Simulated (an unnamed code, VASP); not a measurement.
Two plane-wave programs on K2BO3

```
CELL_PARAMETERS angstrom
5.98410 0.00000 0.00000
-2.99205 5.18238 0.00000
0.00000 0.00000 3.29436
ATOMIC_POSITIONS crystal
K 0.33333 0.66667 0.00000
K 0.66667 0.33333 0.00000
B 0.00000 0.00000 0.00000
O 0.50000 0.00000 0.50000
O 0.50000 0.50000 0.50000
O 0.00000 0.50000 0.50000
```

Change from the starting cell: species swapped into the GdB2Ru3 type (P6/mmm, No. 191).

Alike in both runs: task relaxation of cell and atoms; functional PBE; k mesh 3 × 3 × 6; occupations gaussian, width 0.1 eV; collinear spin.

|  | VASP | unnamed code |
| --- | --- | --- |
| version | VASP 6.6.1 | unnamed code |
| potentials or method | VASP PAW PBE potentials, release 64 (K_sv, B, O), cutoff 600 eV | scalar-relativistic, plane waves, PAW |
| valence electrons in the cell | 39 | 39 |

|  | VASP | unnamed code | unnamed code less VASP |
| --- | --- | --- | --- |
| gap on the k mesh at the Fermi level, each at its own relaxed structure (eV) | none | none | - |
| net moment per atom (μB) | 0.50 | 0.50 | 0.000 |
| size of the moment on the site where the two differ most (μB) | 0.23 | 0.45 | +0.222 |
| relaxed volume (Å³/atom) | 21.27 | 21.25 | -0.016 |
| relaxed length of the cell vector where the two differ most in proportion (Å) | 3.961 | 3.987 | +0.0257 |

Site moments also hang on the region over which each program counts them. A gap of «none» marks a metal or a gap that the smearing closes.

The k mesh is coarse, so the values compare programs but aren't converged. Noted on VASP's run: the volume moved by over 15 %.

Run times:

|  | VASP | unnamed code |
| --- | --- | --- |
| wall time | not given | 109 s |
| run on | 1 core | 1 thread |
| processor | Intel Xeon Platinum 8488C (Sapphire Rapids) | Arm Neoverse N1 |
| launch command | `mpirun -np 1 vasp_std > vasp.out` | `dft run input.yaml --threads 1 --pin off --max-ram 2048MiB --backend cpu --events-out ev --progress --plain --runs-dir out` |

Each time is that of a single run on a shared host, so it is rough. The unnamed code's time covers its whole relaxation, of 11 steps. The unnamed code was a development build. These times show the scale of the cost.
